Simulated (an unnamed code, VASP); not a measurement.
## One calculation of TaBr, two programs

Contents of INCAR:

```
SYSTEM = TaBr
PREC = Accurate
ENCUT = 600
EDIFF = 1E-7
ISMEAR = 0
SIGMA = 0.1
LREAL = .FALSE.
LASPH = .TRUE.
NELM = 150
ALGO = Normal
ISIF = 3
LWAVE = .FALSE.
LCHARG = .FALSE.
ISPIN = 2
MAGMOM = 1 0
LORBIT = 11
LMAXMIX = 4
GGA = PE
IBRION = 2
NSW = 90
EDIFFG = -0.04
```

Contents of KPOINTS:

```
regular mesh
0
G
  4 4 4
  0 0 0
```

File POSCAR:

```
TaBr
1.0
    3.7635387800      0.0000000000      0.0000000000
    0.0000000000      3.7635387800      0.0000000000
    0.0000000000      0.0000000000      3.7635387800
Ta Br
1 1
Direct
    0.5000000000      0.5000000000      0.5000000000
    0.0000000000      0.0000000000      0.0000000000
```

Input for the unnamed code:

```yaml
crystal:
  lattice:
    - [3.76353878, 0.0, 0.0]
    - [0.0, 3.76353878, 0.0]
    - [0.0, 0.0, 3.76353878]
  atoms:
    - { symbol: Ta, position: [0.5, 0.5, 0.5], spin: 1.0 }
    - { symbol: Br, position: [0.0, 0.0, 0.0] }
basis:
  ecutwfc: 420
kpoints:
  mp_grid: { grid: [4, 4, 4] }
hamiltonian:
  xc: pbe
scf:
  occupations: { method: gaussian, width: 0.1 }
  lower_state_search: "off"
output:
  forces: true
  stress: true
  eigenvalues: true
  populations: true
magnetization:
  spin_polarized: true
relax:
  adjacent_minimum: "off"
  f_tol: 0.04
  max_steps: 70
  cell: { stress_tol: 0.4 }
```

Change from the starting cell: species swapped into the TiRu type (Pm-3m, No. 221).

Alike in both runs: task relaxation of cell and atoms; functional PBE; k mesh 4 × 4 × 4; occupations gaussian, width 0.1 eV; collinear spin.

|  | VASP | unnamed code |
| --- | --- | --- |
| version | VASP 6.6.1 | unnamed code |
| potentials or method | VASP PAW PBE potentials, release 64 (Ta_pv, Br), cutoff 600 eV | scalar-relativistic, plane waves, PAW |
| valence electrons in the cell | 18 | 20 |

```csv
,VASP,unnamed code,unnamed code less VASP
"gap on the k mesh at the Fermi level, each at its own relaxed structure (eV)",none,none,-
net moment per atom (μB),0.00,0.00,0.000
relaxed volume (Å³/atom),18.31,18.26,-0.048
relaxed length of the cell vector where the two differ most in proportion (Å),3.321,3.318,-0.0029
```

A gap of «none» marks a metal or a gap that the smearing closes. VASP's potentials hold 18 valence electrons a cell and the unnamed code's 20, so a difference there can come from the potentials and not from the codes. The unnamed code's warnings: seeded moment not kept.

The k mesh is coarse, so the values compare programs but aren't converged. Neither program's run includes spin-orbit coupling. Noted on VASP's run: the volume moved by over 15 %.

Run times:

|  | unnamed code | VASP |
| --- | --- | --- |
| wall time | 6.2 s | not given |
| run on | 1 thread | 1 core |
| processor | Intel Xeon 6975P-C (Granite Rapids) | Intel Xeon 6975P-C (Granite Rapids) |
| launch command | `dft run input.yaml --threads 1 --pin off --max-ram 2560MiB --backend cpu --events-out ev --progress --plain --runs-dir out` | `mpirun -np 1 vasp_std > vasp.out` |

Each run was timed once on a shared host, so it is rough. The unnamed code's time covers its whole relaxation, of 6 steps. The unnamed code was a development build.
